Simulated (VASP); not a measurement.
# Na3Al4Cl16 (a cell with a defect) in VASP: further runs

Na3Al4Cl16 (a cell with a defect) is run at these levels: PBE; tasks: single point.

All numbers are computed with VASP 6.6.1; they aren't measurements. Logs are shortened: lines on timing, memory, paths and dates and some standing lists are left out, and cuts for length are marked.

### 1 The cell of the first run

The cell holds a defect, 23 atoms: a = 6.683 Å, b = 9.985 Å, c = 10.425 Å, α = 90.00°, β = 90.00°, γ = 90.00°.

### 2 Single point, PBE

The input, INCAR:

```
SYSTEM = Na3Al4Cl16
  ALGO = Normal
  EDIFF = 1E-6
  ENCUT = 400
  GGA = PE
  GGA_COMPAT = .FALSE.
  ISIF = 2
  ISMEAR = -1
  LASPH = .TRUE.
  LCHARG = .TRUE.
  LELF = .TRUE.
  LREAL = .FALSE.
  LVHAR = .TRUE.
  LWAVE = .FALSE.
  NBANDS = 90
  NELECT = 146.0
  NELM = 120
  PREC = Accurate
  SIGMA = 0.05
```

The input, KPOINTS:

```
k-points
0
G
  1 1 1
  0 0 0
```

The input, POSCAR:

```
Na3Al4Cl16
1.0
    6.6831700000      0.0000000000      0.0000000000
    0.0000000000      9.9848600000      0.0000000000
    0.0000000000      0.0000000000     10.4252200000
Na Al Cl
3 4 16
Direct
    0.4518065529      0.1090651246      0.4702346809
    0.5153841665      0.5916056910      0.0791733891
    0.7001018978      0.5618606570      0.5961888574
    0.5855454822      0.2561177623      0.7958201362
    0.9978198968      0.7377369337      0.2961951882
    0.3650213896      0.7846179115      0.7369820493
    0.0743659072      0.2400033651      0.2205804770
    0.6365542101      0.0828854886      0.8948779978
    0.8945904414      0.9131925736      0.3956367348
    0.2691237841      0.5746199746      0.6714006995
    0.1640389216      0.3929449186      0.0734085228
    0.7191796707      0.4460953884      0.8790797700
    0.9579884995      0.5549902552      0.4060537811
    0.2315966824      0.9080047191      0.5992583370
    0.2295766829      0.0359544350      0.1736558077
    0.7411452948      0.2703493089      0.6161980275
    0.8495369712      0.7313672901      0.1086499853
    0.2528141586      0.7922294354      0.9262154660
    0.2516171218      0.3221877923      0.3734213762
    0.2909248156      0.2395827283      0.7473607272
    0.3302773983      0.7082623091      0.2854424175
    0.6829094576      0.7746127637      0.7613652278
    0.7690362508      0.2034580355      0.2308056808
```

Potentials or basis: VASP PAW PBE potentials, release 64 (Na_pv, Al, Cl).

Command:

```bash
> cat potpaw_PBE.64/Na_pv/POTCAR potpaw_PBE.64/Al/POTCAR potpaw_PBE.64/Cl/POTCAR > POTCAR
> mpirun -np 1 vasp_gam > vasp.out
```

OUTCAR:

```text
SYSTEM = Na3Al4Cl16
   EDIFF = 1E-6
   ENCUT = 400
   GGA = PE
   ISIF = 2
   ISMEAR = -1
   LASPH = .TRUE.
   LREAL = .FALSE.
   NELECT = 146.0
   NELM = 120
   PREC = Accurate

 ion  position               nearest neighbor table
   1  0.452  0.109  0.470-  19 2.71
   2  0.515  0.592  0.079-  17 2.65
   3  0.700  0.562  0.596-  13 2.63
   4  0.586  0.256  0.796-  20 2.04   8 2.04  16 2.15  12 2.27
   5  0.998  0.738  0.296-   9 2.15  13 2.17  17 2.19  21 2.24
   6  0.365  0.785  0.737-  14 2.09  18 2.11  22 2.14  10 2.30
   7  0.074  0.240  0.221-  23 2.08  19 2.15  11 2.25  15 2.34
   8  0.637  0.083  0.895-   4 2.04
   9  0.895  0.913  0.396-   5 2.15
  10  0.269  0.575  0.671-   6 2.30
  11  0.164  0.393  0.073-   7 2.25
  12  0.719  0.446  0.879-   4 2.27
  13  0.958  0.555  0.406-   5 2.17   3 2.63
  14  0.232  0.908  0.599-   6 2.09
  15  0.230  0.036  0.174-   7 2.34
  16  0.741  0.270  0.616-   4 2.15
  17  0.850  0.731  0.109-   5 2.19   2 2.65
  18  0.253  0.792  0.926-   6 2.11
  19  0.252  0.322  0.373-   7 2.15   1 2.71
  20  0.291  0.240  0.747-   4 2.04
  21  0.330  0.708  0.285-   5 2.24
  22  0.683  0.775  0.761-   6 2.14
  23  0.769  0.203  0.231-   7 2.08

  LATTYP: Found a simple orthorhombic cell.
 ALAT       =     6.6831700000
 B/A-ratio  =     1.4940305274
 C/A-ratio  =     1.5599214145

  Lattice vectors:

 A1 = (   6.6831700000,   0.0000000000,   0.0000000000)
 A2 = (   0.0000000000,   9.9848600000,   0.0000000000)
 A3 = (   0.0000000000,   0.0000000000,  10.4252200000)

Analysis of symmetry for initial positions (statically):
=====================================================================
 Subroutine PRICEL returns:
 Original cell was already a primitive cell.

 Routine SETGRP: Setting up the symmetry group for a
 simple orthorhombic supercell.

 Subroutine GETGRP returns: Found  1 space group operations
 (whereof  1 operations were pure point group operations)
 out of a pool of  8 trial point group operations.

The static configuration has the point symmetry C_1 .

Analysis of symmetry for dynamics (positions and initial velocities):
=====================================================================
 Subroutine PRICEL returns:
 Original cell was already a primitive cell.

 Routine SETGRP: Setting up the symmetry group for a
 simple orthorhombic supercell.

 Subroutine GETGRP returns: Found  1 space group operations
 (whereof  1 operations were pure point group operations)
 out of a pool of  8 trial point group operations.

The dynamic configuration has the point symmetry C_1 .

 Subroutine INISYM returns: Found  1 space group operations
 (whereof  1 operations are pure point group operations),
 and found     1 'primitive' translations

----------------------------------------------------------------------------------------

                                     Primitive cell

  volume of cell :     695.6803

  direct lattice vectors                    reciprocal lattice vectors
     6.683170000  0.000000000  0.000000000     0.149629592  0.000000000  0.000000000
     0.000000000  9.984860000  0.000000000     0.000000000  0.100151630  0.000000000
     0.000000000  0.000000000 10.425220000     0.000000000  0.000000000  0.095921237

  length of vectors
     6.683170000  9.984860000 10.425220000     0.149629592  0.100151630  0.095921237

  position of ions in fractional coordinates (direct lattice)
     0.451806553  0.109065125  0.470234681
     0.515384166  0.591605691  0.079173389
     0.700101898  0.561860657  0.596188857
     0.585545482  0.256117762  0.795820136
     0.997819897  0.737736934  0.296195188
     0.365021390  0.784617912  0.736982049
[... 15 lines left out ...]
     0.682909458  0.774612764  0.761365228
     0.769036251  0.203458035  0.230805681

  ion indices of the primitive-cell ions
   primitive index   ion index
                 1           1
                 2           2
                 3           3
                 4           4
                 5           5
                 6           6
[... 15 lines left out ...]
                22          22
                23          23

----------------------------------------------------------------------------------------

 KPOINTS: k-points

Automatic generation of k-mesh.
 Grid dimensions read from file:
 generate k-points for:    1    1    1

 Generating k-lattice:

  Cartesian coordinates                     Fractional coordinates (reciprocal lattice)
     0.149629592  0.000000000  0.000000000     1.000000000  0.000000000  0.000000000
     0.000000000  0.100151630  0.000000000     0.000000000  1.000000000  0.000000000
     0.000000000  0.000000000  0.095921237     0.000000000  0.000000000  1.000000000

  Length of vectors
     0.149629592  0.100151630  0.095921237

  Shift w.r.t. Gamma in fractional coordinates (k-lattice)
     0.000000000  0.000000000  0.000000000

 Subroutine IBZKPT returns following result:
 ===========================================

 Found      1 irreducible k-points:

 Following reciprocal coordinates:
            Coordinates               Weight
  0.000000  0.000000  0.000000      1.000000
   k-points           NKPTS =      1   k-points in BZ     NKDIM =      1   number of bands    NBANDS=     90
   number of dos      NEDOS =    301   number of ions     NIONS =     23
   total plane-waves  NPLWV = 235200
   dimension x,y,z NGX =    48 NGY =   70 NGZ =   70
   dimension x,y,z NGXF=    96 NGYF=  140 NGZF=  140
   ions per type =               3   4  16
   NGX,Y,Z   is equivalent  to a cutoff of  11.94, 11.65, 11.16 a.u.
   NGXF,Y,Z  is equivalent  to a cutoff of  23.88, 23.31, 22.33 a.u.
 SYSTEM =  Na3Al4Cl16
   PREC   = accura    normal or accurate (medium, high low for compatibility)
   ISTART =      0    job   : 0-new  1-cont  2-samecut
   ICHARG =      2    charge: 1-file 2-atom 10-const
   ISPIN  =      1    spin polarized calculation?
   LNONCOLLINEAR =      F non collinear calculations
   LSORBIT =      F    spin-orbit coupling
   LASPH  =      T    aspherical Exc in radial PAW
   ENCUT  =  400.0 eV  29.40 Ry    5.42 a.u.  10.90 16.28 17.00*2*pi/ulx,y,z
   NELM   =    120;   NELMIN=  2; NELMDL= -5     # of ELM steps
   EDIFF  = 0.1E-05   stopping-criterion for ELM
   LREAL  =      F    real-space projection
   EDIFFG = 0.1E-04   stopping-criterion for IOM
   NSW    =      0    number of steps for IOM
   IBRION =     -1    ionic relax: 0-MD 1-quasi-New 2-CG
   NFREE  =      0    steps in history (QN), initial steepest desc. (CG)
   ISIF   =      2    stress and relaxation
   ISYM   =      2    0-nonsym 1-usesym 2-fastsym
   POTIM  = 0.5000    time-step for ionic-motion
   TEBEG  =    0.0;   TEEND  =   0.0 temperature during run
   PSTRESS=    0.0 pullay stress
   NELECT =     146.0000    total number of electrons
   NUPDOWN=      -1.0000    fix difference up-down
   EMIN   =  10.00;   EMAX   =-10.00  energy-range for DOS
   EFERMI =   0.00;   METHOD = LEGACY
   ISMEAR =    -1;   SIGMA  =   0.05  broadening in eV -4-tet -1-fermi 0-gaus
   EFERMI_NEDOS =   21; number of points for ismear=-14 and -15
   IALGO  =     38    algorithm
   IMIX   =      4    mixing-type and parameters
     AMIX     =   0.40;   BMIX     =  1.00
     AMIX_MAG =   1.60;   BMIX_MAG =  1.00
  volume/ion in A,a.u.               =      30.25       204.12
  Fermi-wavevector in a.u.,A,eV,Ry     =   0.972872  1.838462 12.877651  0.946481
  Thomas-Fermi vector in A             =   2.103206
   LORBIT       =      0    0 simple, 1 ext, 2 COOP (PROOUT), +10 PAW based schemes
   GGA     = PE    functional components
   LHFCALC =     F    Hartree Fock is set to
   AEXX    =    0.0000 exact exchange contribution
   IVDW    =     0    specifies the selected vdW correction
   LEPSILON=     F    determine dielectric tensor
   LRPA    =     F    only Hartree local field effects (RPA)
 non-spin polarized calculation
  energy-cutoff  :      400.00
  volume of cell :      695.68
 maximum number of plane-waves:      6326
 NGX is ok and might be reduce to    42
   NGX = 21   NGY = 33   NGZ = 35

 number of electron     145.9999987 magnetization

 Free energy of the ion-electron system (eV)
  ---------------------------------------------------
  ext. energy  EPLUGINS =         0.00000000
  ---------------------------------------------------
  free energy    TOTEN  =       -82.84285637 eV

  energy without entropy =      -82.84285637  energy(sigma->0) =      -82.84285637

 E-fermi :   0.1446     XC(G=0):  -7.1818

 val. band max:       -1.1154811978   @ k =   0.0000   0.0000   0.0000
 cond. band min:       3.3694772433   @ k =   0.0000   0.0000   0.0000
 fundamental gap:      4.4849584412
 Fermi energy:         0.1446066804

 k-point     1 :       0.0000    0.0000    0.0000
  band No.  band energies     occupation
      1     -23.6116      2.00000
      2     -23.6015      2.00000
      3     -23.5955      2.00000
      4     -23.2838      2.00000
      5     -23.2686      2.00000
      6     -23.2469      2.00000
[... 77 lines left out ...]
     84       6.0643      0.00000
     85       6.1257      0.00000
 [bands above 85 left out]

------------------------ aborting loop because EDIFF is reached ----------------------------------------

  FORCE on cell =-STRESS in cart. coord.  units (eV):
  Direction    XX          YY          ZZ          XY          YZ          ZX
  --------------------------------------------------------------------------------------
  -------------------------------------------------------------------------------------
  Total        9.7008530      6.0796911     12.7952532     -1.7306961     -2.3979800      0.2005207
  in kB       22.3414209     14.0017520     29.4679383     -3.9858568     -5.5226361      0.4618065
  external PRESSURE =      21.9370370 kB  Pullay stress =       0.0000000 kB

 VOLUME and BASIS-vectors are now :
 -----------------------------------------------------------------------------
  energy-cutoff  :      400.00
  volume of cell :      695.68
      direct lattice vectors                 reciprocal lattice vectors
     6.683170000  0.000000000  0.000000000     0.149629592  0.000000000  0.000000000
     0.000000000  9.984860000  0.000000000     0.000000000  0.100151630  0.000000000
     0.000000000  0.000000000 10.425220000     0.000000000  0.000000000  0.095921237

 POSITION                                       TOTAL-FORCE (eV/Angst)
 -----------------------------------------------------------------------------------
      3.01950      1.08900      4.90230         0.047672     -0.004669     -0.054680
      3.44440      5.90710      0.82540        -0.331231     -0.152795     -0.227041
      4.67890      5.61010      6.21540        -0.141919     -0.179766      0.285687
      3.91330      2.55730      8.29660         1.003045      1.318280      0.489146
      6.66860      7.36620      3.08790         0.516081     -0.004543     -0.305419
      2.43950      7.83430      7.68320        -0.219348     -1.658079      0.383977
[... 15 lines left out ...]
      4.56400      7.73440      7.93740         0.273331      0.106795     -0.593899
      5.13960      2.03150      2.40620        -0.655950      0.246818      0.123433
 -----------------------------------------------------------------------------------
    total drift:                               -0.001444     -0.000757     -0.000491

  FREE ENERGIE OF THE ION-ELECTRON SYSTEM (eV)
  ---------------------------------------------------
  free  energy   TOTEN  =       -82.8428563652 eV

  energy  without entropy=      -82.8428563652  energy(sigma->0) =      -82.84285637
```

Run time: 3 min. Hardware: 1 thread of Intel Xeon 8259CL, shared host; peak memory 0.47 GiB.

Results:

```
Free energy   : -82.8429 eV
Largest force : 2.371 eV/Å
```

Forces in eV/Å, atoms in the order of the input:
```
Na   0.048 -0.005 -0.055
Na  -0.331 -0.153 -0.227
Na  -0.142 -0.180  0.286
Al   1.003  1.318  0.489
Al   0.516 -0.005 -0.305
Al  -0.219 -1.658  0.384
Al   1.847 -0.636 -1.344
Cl   0.693 -0.874  0.871
Cl  -0.355 -0.362 -0.090
Cl   0.628  0.877  0.096
Cl  -0.294 -0.506  0.287
Cl  -0.587 -0.613 -0.018
Cl  -0.890  0.287 -0.064
Cl   0.216  0.644 -0.251
Cl  -0.494  1.369  0.362
Cl   0.372 -0.102 -1.080
Cl   0.282 -0.002  0.510
Cl  -0.086  0.157  0.312
Cl   0.240 -0.452  0.636
Cl  -1.649  0.151 -0.312
Cl  -0.416  0.392 -0.018
Cl   0.273  0.107 -0.594
Cl  -0.656  0.247  0.123
```

Caveat: the k points lie up to 0.94 Å⁻¹ apart, too coarse for converged energies, forces and pressures; the cell carries a net charge on a neutralising background, which shifts energy and pressure; the cell is charged against a uniform background, so pressure and absolute levels hang on convention; the atoms stand as in a frame of molecular dynamics.

### 3 Single point, PBE

The input, INCAR:

```
  PREC = Accurate
  ENCUT = 400
  EDIFF = 1E-6
  ISMEAR = -1
  SIGMA = 0.05
  LREAL = False
  LASPH = True
  NELM = 120
  ALGO = Normal
  ISIF = 2
  LWAVE = False
  LCHARG = False
  GGA = PE
  NBANDS = 90
  NELECT = 146.0
  GGA_COMPAT = False
```

The input, KPOINTS:

```
regular mesh
0
Gamma
  1 1 1
```

The input, POSCAR:

```
Na3Al4Cl16
1.0
    6.6831700000      0.0000000000      0.0000000000
    0.0000000000      9.9848600000      0.0000000000
    0.0000000000      0.0000000000     10.4252200000
Na Al Cl
3 4 16
Direct
    0.4726050662      0.1008226455      0.4524796599
    0.3973413814      0.6009298077      0.0728713639
    0.7485669226      0.5746099595      0.6291761709
    0.6414321348      0.2760579517      0.7953021615
    0.9399581336      0.7404009671      0.2892888591
    0.3608467239      0.7767059328      0.7315145388
    0.0858424969      0.2561377926      0.1979526571
    0.7405168505      0.1216842299      0.9272322311
    0.8480706012      0.9012845448      0.4003368754
    0.3202073268      0.5876797471      0.6547679569
    0.1433750750      0.3952784516      0.0453995215
    0.7238930029      0.4786546832      0.8725571259
    0.8785052602      0.5624815971      0.4152814041
    0.2428787536      0.9299779867      0.5974070571
    0.2466643823      0.0877027820      0.1406397179
    0.7339331485      0.2578604006      0.5978291106
    0.8036904643      0.6889731053      0.1020218278
    0.2059501704      0.8004919448      0.9128536376
    0.2531583066      0.3084069281      0.3732679023
    0.3418736917      0.2682060640      0.7503151013
    0.2685851175      0.7332801862      0.2837637959
    0.6716124234      0.7905569032      0.7566842714
    0.7974359473      0.2383108026      0.2659991828
```

Potentials or basis: VASP PAW PBE potentials, release 64 (Na_pv, Al, Cl).

Command:

```bash
> cat potpaw_PBE.64/Na_pv/POTCAR potpaw_PBE.64/Al/POTCAR potpaw_PBE.64/Cl/POTCAR > POTCAR
> mpirun -np 1 vasp_gam > vasp.out
```

Run time: 2.6 min. Hardware: 1 thread of Intel Xeon 8259CL, shared host; peak memory 0.48 GiB.

Results (log left out):

```yaml
Free_energy: -83.2838 eV
Largest_force: 1.619 eV/Å
```

Forces in eV/Å, atoms in the order of the input:
```
Na   0.057 -0.003 -0.072
Na   0.114  0.051 -0.130
Na  -0.228 -0.272  0.560
Al   0.743 -0.213  0.961
Al   0.301 -1.533 -0.245
Al  -0.795  1.376  0.169
Al   1.022  0.316  0.386
Cl  -0.058  0.497 -0.495
Cl  -0.539  0.830  0.123
Cl  -0.447 -0.978 -0.603
Cl  -0.084  0.379  0.025
Cl  -0.194 -0.854 -0.314
Cl   0.225  0.312 -1.201
Cl   0.330 -0.304  0.413
Cl   0.240 -1.099 -0.275
Cl   0.987  0.114 -0.364
Cl   0.246  0.499  0.874
Cl   0.254 -0.138 -0.125
Cl   0.094  0.457  0.229
Cl  -1.568 -0.190  0.357
Cl  -0.345  0.119 -0.145
Cl   0.780  0.773  0.085
Cl  -1.133 -0.137 -0.211
```

Levels at points of the mesh, in eV from the Fermi level:
```tsv
k point	band 71	band 72	band 73	band 74	band 75	band 76
(0.00, 0.00, 0.00)	-1.43	-1.41	-1.28	3.34	4.58	4.91
```

Caveat: the k points lie up to 0.94 Å⁻¹ apart, too coarse for converged energies, forces and pressures; the cell carries a net charge on a neutralising background, which shifts energy and pressure; the cell is charged against a uniform background, so pressure and absolute levels hang on convention; the atoms stand as in a frame of molecular dynamics.

### 4 Single point, PBE

The input, INCAR:

```
SYSTEM = Na3Al4Cl16
ALGO = Normal
EDIFF = 1E-6
ENCUT = 400
GGA = PE
GGA_COMPAT = .False.
ISIF = 2
ISMEAR = -1
LASPH = .True.
LCHARG = .False.
LREAL = .False.
LWAVE = .False.
NBANDS = 90
NELECT = 146.0
NELM = 120
PREC = Accurate
SIGMA = 0.05
```

The input, KPOINTS:

```
k-points
0
Gamma
  1 1 1
  0 0 0
```

The input, POSCAR:

```
Na3Al4Cl16
1.0
    6.6831700000      0.0000000000      0.0000000000
    0.0000000000      9.9848600000      0.0000000000
    0.0000000000      0.0000000000     10.4252200000
Na Al Cl
3 4 16
Direct
    0.4271775220      0.1413139493      0.4850257357
    0.3707372400      0.5897729162      0.0697922922
    0.8375516409      0.5557413925      0.6735205588
    0.6160699189      0.2823174286      0.7960119786
    0.9634799055      0.7284628928      0.2934230645
    0.4231524860      0.7685836356      0.7475237933
    0.0955085685      0.2441997184      0.1836412085
    0.7081519698      0.1146736159      0.8992424141
    0.7947126887      0.9238086463      0.3327699559
    0.3569713175      0.5949607706      0.6539142579
    0.1986931351      0.3747373524      0.0230115048
    0.6994285646      0.4596358887      0.9019665772
    0.8270326806      0.5658266616      0.4070321777
    0.3506719117      0.9151154848      0.6075459319
    0.2524999364      0.0559747458      0.1638622494
    0.7623478080      0.3020573148      0.6208693917
    0.9081768083      0.6696939166      0.0999882976
    0.2533827510      0.7733909138      0.9109448050
    0.2241750547      0.3304402866      0.3725389009
    0.3079377002      0.2509899989      0.7371163390
    0.2591285273      0.7703262740      0.3647692806
    0.7452900345      0.8112482298      0.7702475343
    0.7962837995      0.2935744718      0.2122736978
```

Command:

```bash
> cat potpaw_PBE.64/Na_pv/POTCAR potpaw_PBE.64/Al/POTCAR potpaw_PBE.64/Cl/POTCAR > POTCAR
> mpirun -np 1 vasp_gam > vasp.out
```

It took 2.5 min on 1 thread of Intel Xeon 8259CL, shared host; peak memory 0.48 GiB.

Results (log left out):

* Free energy: -82.5334 eV
* Largest force: 2.405 eV/Å

Forces in eV/Å, atoms in the order of the input:
```
Na   0.177 -0.020 -0.007
Na   0.380  0.231  0.396
Na   0.183  0.424 -0.183
Al  -1.135 -0.454  0.789
Al  -0.793  1.065  1.087
Al   1.766  1.493 -0.659
Al   1.260  0.315  0.458
Cl   0.234 -0.309  0.406
Cl   0.407 -0.821 -0.199
Cl  -0.206 -1.797 -0.754
Cl  -0.262 -0.717  0.462
Cl  -0.250  0.312  0.025
Cl   0.101  0.534 -0.003
Cl  -0.321  0.828  0.172
Cl  -0.454  0.519 -0.005
Cl   0.751 -0.083 -1.550
Cl   0.078  0.118  0.138
Cl  -0.615  0.427  1.325
Cl  -0.059 -0.184 -0.683
Cl   0.163  0.007  0.140
Cl  -0.352 -0.832 -1.090
Cl  -0.374 -0.650 -0.122
Cl  -0.677 -0.405 -0.146
```

Levels at points of the mesh, in eV from the Fermi level:
```
           k point  band 70  band 71  band 72  band 73  band 74  band 75  band 76  band 77
(0.00, 0.00, 0.00)    -1.46    -1.37    -1.33    -1.21     3.38     4.74     4.76     4.93
```

Caveat: the k points lie up to 0.94 Å⁻¹ apart, too coarse for converged energies, forces and pressures; the cell carries a net charge on a neutralising background, which shifts energy and pressure; the cell is charged against a uniform background, so pressure and absolute levels hang on convention; the atoms stand as in a frame of molecular dynamics.
